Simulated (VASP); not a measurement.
# Ni2O (P4/mmm) in VASP: a series of runs, part 2 of 2

VASP 6.6.1.

**3. Single point, PBE, collinear spin, ferromagnetic start**

INCAR

```
SYSTEM = Ni2O
PREC = Accurate
ENCUT = 700
EDIFF = 1E-6
ISMEAR = 0
SIGMA = 0.1
LREAL = .FALSE.
LASPH = .TRUE.
NELM = 200
ALGO = Normal
ISIF = 2
LWAVE = .FALSE.
LCHARG = .FALSE.
ISPIN = 2
MAGMOM = 1.04 1.04 1.08 1.08 0.22 0.22
LORBIT = 11
LMAXMIX = 4
GGA = PE
NBANDS = 55
GGA_COMPAT = .FALSE.
```

KPOINTS

```
Automatic mesh
0
G
  6 6 4
  0 0 0
```

POSCAR

```
Ni2O
1.0
    4.0694990093      0.0000000000      0.0000000000
    0.0000000000      4.0694990093      0.0000000000
    0.0000000000      0.0000000000      3.7593859953
Ni O
4 2
Direct
    0.0000000000      0.0000000000      0.0000000000
    0.5000000000      0.5000000000      0.0000000000
    0.0000000000      0.5000000000      0.5000011188
    0.5000000000      0.0000000000      0.4999988812
    0.0000000000      0.5000000000      1.0000041348
    0.5000000000      0.0000000000     -0.0000041348
```

Potentials or basis: VASP PAW PBE potentials, release 64 (Ni_sv_GW, O).

Command:

```
cat potpaw_PBE.64/Ni_sv_GW/POTCAR potpaw_PBE.64/O/POTCAR > POTCAR
mpirun -np 1 vasp_std > vasp.out
```

OUTCAR:

```text
SYSTEM = Ni2O
   PREC = Accurate
   ENCUT = 700
   EDIFF = 1E-6
   ISMEAR = 0
   LREAL = .FALSE.
   LASPH = .TRUE.
   NELM = 200
   ISIF = 2
   ISPIN = 2
   LORBIT = 11
   GGA = PE

 ion  position               nearest neighbor table
   1  0.000  0.000  0.000-   5 2.03   6 2.03   5 2.03   6 2.03
   2  0.500  0.500  0.000-   5 2.03   6 2.03   6 2.03   5 2.03
   3  0.000  0.500  0.500-   5 1.88   5 1.88
   4  0.500  0.000  0.500-   6 1.88   6 1.88
   5  0.000  0.500  0.000-   3 1.88   3 1.88   1 2.03   2 2.03   1 2.03   2 2.03
   6  0.500  0.000  1.000-   4 1.88   4 1.88   2 2.03   1 2.03   2 2.03   1 2.03

  LATTYP: Found a simple tetragonal cell.
 ALAT       =     4.0694990093
 C/A-ratio  =     0.9237957760

  Lattice vectors:

 A1 = (   4.0694990093,   0.0000000000,   0.0000000000)
 A2 = (   0.0000000000,   4.0694990093,   0.0000000000)
 A3 = (   0.0000000000,   0.0000000000,   3.7593859953)

Analysis of symmetry for initial positions (statically):
=====================================================================
 Subroutine PRICEL returns:
 Original cell was already a primitive cell.

 Routine SETGRP: Setting up the symmetry group for a
 simple tetragonal supercell.

 Subroutine GETGRP returns: Found 16 space group operations
 (whereof  8 operations were pure point group operations)
 out of a pool of 16 trial point group operations.

The static configuration has the point symmetry D_2d.
 The point group associated with its full space group is D_4h.

Analysis of symmetry for dynamics (positions and initial velocities):
=====================================================================
 Subroutine PRICEL returns:
 Original cell was already a primitive cell.

[... 184 lines left out ...]
 fundamental gap:      0.0116929241
 Fermi energy:         6.8996468546

 spin component 1

 k-point     1 :       0.0000    0.0000    0.0000
  band No.  band energies     occupation
      1     -96.7095      1.00000
      2     -96.7067      1.00000
      3     -96.3174      1.00000
      4     -96.3150      1.00000
      5     -57.3069      1.00000
      6     -57.3020      1.00000
[... 1357 lines left out ...]
     53      18.8052      0.00000
     54      18.8704      0.00000

 [... further k-points ...]

 spin component 2

 k-point     1 :       0.0000    0.0000    0.0000
  band No.  band energies     occupation
      1     -95.7382      1.00000
      2     -95.7352      1.00000
      3     -95.6336      1.00000
      4     -95.6314      1.00000
      5     -56.4490      1.00000
      6     -56.4428      1.00000
[... 1357 lines left out ...]
     53      18.9409      0.00000
     54      19.0094      0.00000

 [... further k-points ...]

 [bands above 54 left out]

------------------------ aborting loop because EDIFF is reached ----------------------------------------

  FORCE on cell =-STRESS in cart. coord.  units (eV):
  Direction    XX          YY          ZZ          XY          YZ          ZX
  --------------------------------------------------------------------------------------
  -------------------------------------------------------------------------------------
  Total       -0.1841579     -0.1841579     -0.2170871      0.0000000     -0.0000000      0.0000000
  in kB       -4.7391671     -4.7391671     -5.5865760      0.0000000     -0.0000000      0.0000000
  external PRESSURE =      -5.0216367 kB  Pullay stress =       0.0000000 kB

 VOLUME and BASIS-vectors are now :
 -----------------------------------------------------------------------------
  energy-cutoff  :      700.00
  volume of cell :       62.26
      direct lattice vectors                 reciprocal lattice vectors
     4.069499009  0.000000000  0.000000000     0.245730494  0.000000000  0.000000000
     0.000000000  4.069499009  0.000000000     0.000000000  0.245730494  0.000000000
     0.000000000  0.000000000  3.759385995     0.000000000  0.000000000  0.266000885

 POSITION                                       TOTAL-FORCE (eV/Angst)
 -----------------------------------------------------------------------------------
      0.00000      0.00000      0.00000         0.000000      0.000000     -0.000000
      2.03475      2.03475      0.00000        -0.000000     -0.000000     -0.000000
      0.00000      2.03475      1.87970        -0.000000      0.000000      0.000063
      2.03475      0.00000      1.87969         0.000000      0.000000     -0.000063
      0.00000      2.03475      0.00002        -0.000000      0.000000     -0.000184
      2.03475      0.00000      3.75937         0.000000      0.000000      0.000184
 -----------------------------------------------------------------------------------
    total drift:                                0.000000      0.000000      0.000000

  FREE ENERGIE OF THE ION-ELECTRON SYSTEM (eV)
  ---------------------------------------------------
  free  energy   TOTEN  =       -36.8726513283 eV

  energy  without entropy=      -36.8448439111  energy(sigma->0) =      -36.85874762

 total charge

# of ion       s       p       d       f       tot
--------------------------------------------------
    1        2.150   6.209   7.899   0.008  16.265
    2        2.150   6.209   7.899   0.008  16.265
    3        2.174   6.222   7.903   0.008  16.307
    4        2.174   6.222   7.903   0.008  16.307
    5        1.551   3.450   0.000   0.000   5.002
    6        1.551   3.450   0.000   0.000   5.002
--------------------------------------------------
tot         11.750  31.762  31.603   0.033  75.148

 magnetization (x)

# of ion       s       p       d       f       tot
--------------------------------------------------
    1        0.006   0.002   0.778   0.000   0.786
    2        0.006   0.002   0.778   0.000   0.786
    3        0.004  -0.005   0.554   0.000   0.553
    4        0.004  -0.005   0.554   0.000   0.553
    5        0.015   0.112   0.000   0.000   0.127
    6        0.015   0.112   0.000   0.000   0.127
--------------------------------------------------
tot          0.050   0.217   2.664   0.001   2.932
```

It took 6.8 min on 1 thread of Intel Xeon Platinum 8259CL at 2.50GHz (Skylake/Cascade Lake), shared host; peak memory 0.39 GiB.

Results:

* Free energy: -36.8727 eV
* Pressure: -0.5 GPa
* Net moment: 2.85 μB per cell
* Site moments: Ni +0.79, +0.55 (each value once); O +0.13 μB
* Valence electrons inside the program's atomic spheres: Ni 16.27, 16.31 (each value once); O 5.00

Stress tensor (GPa, compression positive):
```
-0.47  0.00  0.00
 0.00 -0.47  0.00
 0.00  0.00 -0.56
```

Caveat: the k points lie up to 0.42 Å⁻¹ apart. With open d or f shells a metallic result of PBE can be an artefact of self-interaction; +U or a hybrid may open a gap.
